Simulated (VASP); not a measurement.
Crystal: C.

```xyz
1
Lattice="-1.1841 1.1841 1.1841 1.1841 -1.1841 1.1841 1.1841 1.1841 -1.1841" Properties=species:S:1:pos:R:3 pbc="T T T"
C     0.0000    0.0000    0.0000
```

Program: VASP 6.6.1. Alike in all runs: potentials or basis VASP PAW PBE potentials, release 64 (C); no spin polarisation; cell as given; k mesh 16 × 16 × 16; smearing fermi-dirac 0.03 eV. Hardware: 1 thread of Intel Xeon 8259CL, with other jobs on the host.

Task: Order these runs on this cell by their wall time, lowest first.
A. task electric field gradients; level r2SCAN; cutoff (eV) 520
B. task single point; level r2SCAN; cutoff (eV) 660
C. task single point; level PBE; cutoff (eV) 520

Result: C (4.8 s), A (30 s), B (64 s).
